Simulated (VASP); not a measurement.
FeCo3:

```
CELL_PARAMETERS angstrom
3.53570 0.00000 0.00000
0.00000 3.53570 0.00000
0.00000 0.00000 3.53570
ATOMIC_POSITIONS crystal
Fe 0.00000 0.00000 0.00000
Co 0.50000 0.50000 0.00000
Co 0.50000 0.00000 0.50000
Co 0.00000 0.50000 0.50000
```

Base run:

| Item | Value |
| --- | --- |
| Program | VASP 6.6.1 |
| Functional | PBEsol |
| Potentials or basis | VASP PAW PBE potentials, release 64 (Fe, Co) |
| Cutoff | 520 eV |
| k mesh | 12 × 12 × 12 |
| Occupations | gaussian, width 0.1 eV |
| Spin | collinear spin, ferromagnetic start |
| Starting moments | [0.5, 0.5, 0.5, 0.5] μB |

Its results: pressure -20.9 GPa; net moment -2.52 μB per cell; site moments Fe +0.64; Co -1.07 μB.

Task: The run is repeated on the same cell with these changes: functional from PBEsol to r2SCAN; moments at the start from [0.5, 0.5, 0.5, 0.5] to [4.0, 3.0, 3.0, 3.0]. What comes out?

Result: Pressure 0.1 GPa; net moment 8.14 μB per cell; site moments Fe +2.87; Co +1.83 μB.

Caveats: the PAW data sets were made with another functional, which shifts forces and pressure a little; the cell stands under tension (at least some runs).

Wall times with 4 atoms in the input: PBEsol single point, 14 min; r2SCAN single point, 14 min. They ran on one MPI rank of Intel Xeon Platinum 8259CL (Skylake/Cascade Lake). Launch command: `mpirun -np 1 vasp_std > vasp.out`. This isn't a like-for-like benchmark. The hosts were shared with other jobs, which can slow a run.
